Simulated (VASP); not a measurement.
Set up this calculation in VASP 6.6.1, as the native input.

```
Task                   : relaxation of volume and atoms at fixed shape
Functional             : PBE
Potentials or basis    : VASP PAW PBE potentials, release 64 (K_sv)
Cutoff                 : 500 eV
k mesh                 : 7 × 7 × 7
Occupations            : fermi-dirac, width 0.02 eV
Spin                   : no spin polarisation
Dipole correction      : no
Further INCAR settings : ALGO = Normal; EDIFF = 1e-07; IBRION = 2; EDIFFG = -0.03; NSW = 80; ISIF = 8
```

The structure of K lies in POSCAR:

```
K
1.0
   -2.6125000000      2.6125000000      2.6125000000
    2.6125000000     -2.6125000000      2.6125000000
    2.6125000000      2.6125000000     -2.6125000000
K
1
Direct
    0.0000000000      0.0000000000      0.0000000000
```

The input as run:

INCAR

```
SYSTEM = K
  PREC = Accurate
  ENCUT = 500
  EDIFF = 1E-7
  ISMEAR = -1
  SIGMA = 0.02
  LREAL = .False.
  LASPH = .True.
  NELM = 120
  ALGO = Normal
  ISIF = 8
  LWAVE = .False.
  LCHARG = .False.
  GGA = PE
  IBRION = 2
  NSW = 80
  EDIFFG = -0.03
  GGA_COMPAT = .False.
  NELMIN = 4
```

KPOINTS

```
regular mesh
0
Gamma
  7 7 7
  0 0 0
```

Potentials or basis: VASP PAW PBE potentials, release 64 (K_sv).

Command:

```sh
$ cat potpaw_PBE.64/K_sv/POTCAR > POTCAR
$ mpirun -np 1 vasp_std > vasp.out
```

Results of the run:

```
Relaxed volume                         : 73.04 Å³/atom
Relaxed cell                           : a = 4.561 Å, b = 4.561 Å, c = 4.561 Å, α = 109.47°, β = 109.47°, γ = 109.47°
Space group after relaxing (to 0.05 Å) : Im-3m (No. 229)
Energy gained by relaxing              : 0.7 meV/atom
Ionic steps                            : 3
Pressure after relaxing                : 0.0 GPa
```

Wall time 40 s on 1 thread of Intel Xeon 8259CL (shared host), peak memory 0.2 GiB.
